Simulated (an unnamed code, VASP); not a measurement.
RbHg in VASP and in the unnamed code

Contents of INCAR:

```
SYSTEM = RbHg
PREC     = Accurate       ! precision mode
ENCUT    = 600            ! plane-wave cutoff, eV
EDIFF    = 1E-7           ! SCF threshold, eV
ISMEAR   = 0              ! smearing method
SIGMA    = 0.1            ! smearing width, eV
LREAL    = .FALSE.        ! projectors in reciprocal space
LASPH    = .TRUE.         ! aspherical terms in the spheres
NELM     = 60             ! most SCF steps
ALGO     = Fast           ! electronic algorithm
ISIF     = 3              ! what is computed and relaxed
LWAVE    = .FALSE.        ! write WAVECAR
LCHARG   = .FALSE.        ! write CHGCAR
GGA      = PE             ! functional
IBRION   = 2              ! ionic algorithm
NSW      = 100            ! ionic steps
EDIFFG   = -0.01          ! ionic threshold
```

File KPOINTS:

```
regular mesh
0
G
  18 18 10
  0 0 0
```

POSCAR

```
RbHg
1.0
    3.6724261800      0.0000000000      0.0000000000
   -1.8362130900      3.1804143700      0.0000000000
    0.0000000000      0.0000000000      5.8371832200
Rb Hg
1 1
Direct
    0.6666666700      0.3333333300      0.5000000000
    0.3333333300      0.6666666700      0.0000000000
```

Input for the unnamed code:

```yaml
crystal:
  lattice:
    - [3.67242618, 0.0, 0.0]
    - [-1.83621309, 3.18041437, 0.0]
    - [0.0, 0.0, 5.83718322]
  atoms:
    - { symbol: Rb, position: [0.66666667, 0.33333333, 0.5] }
    - { symbol: Hg, position: [0.33333333, 0.66666667, 0.0] }
basis:
  ecutwfc: 420
kpoints:
  mp_grid: { grid: [18, 18, 10] }
hamiltonian:
  xc: pbe
scf:
  occupations: { method: gaussian, width: 0.1 }
output:
  forces: true
  stress: true
  eigenvalues: true
relax:
  adjacent_minimum: "off"
  f_tol: 0.01
  max_steps: 80
  cell: { stress_tol: 0.05 }
```

Change from the starting cell: species swapped into the IrOs type (P-6m2, No. 187).

Alike in both runs: task relaxation of cell and atoms; functional PBE; k mesh 18 × 18 × 10; occupations gaussian, width 0.1 eV; no spin polarisation.

|  | VASP | unnamed code |
| --- | --- | --- |
| version | VASP 6.6.1 | unnamed code |
| potentials or method | VASP PAW PBE potentials, release 64 (Rb_sv, Hg), cutoff 600 eV | scalar-relativistic, plane waves, PAW |
| valence electrons in the cell | 21 | 29 |

|  | VASP | unnamed code | unnamed code less VASP |
| --- | --- | --- | --- |
| gap on the k mesh at the Fermi level, each at its own relaxed structure (eV) | none | none | - |
| relaxed volume (Å³/atom) | 50.92 | 51.92 | +0.995 |
| relaxed length of the cell vector where the two differ most in proportion (Å) | 4.845 | 4.934 | +0.0894 |

A gap of «none» marks a metal or a gap that the smearing closes. VASP's potentials hold 21 valence electrons a cell and the unnamed code's 29, so a difference there can come from the potentials and not from the codes.

Neither program's run includes spin-orbit coupling. Noted on VASP's run: the volume moved by over 15 %.

Run times:

- unnamed code: 20 min of wall time on 1 thread of an Arm Neoverse N1, started by `dft run input.yaml --threads 1 --pin off --max-ram 2560MiB --backend cpu --events-out ev --progress --plain --runs-dir out`.

Each time is that of a single run on a host shared with other jobs, which can slow it. The unnamed code's time covers its whole relaxation, of 18 steps. The unnamed code was a development build. These times show the scale of the cost.
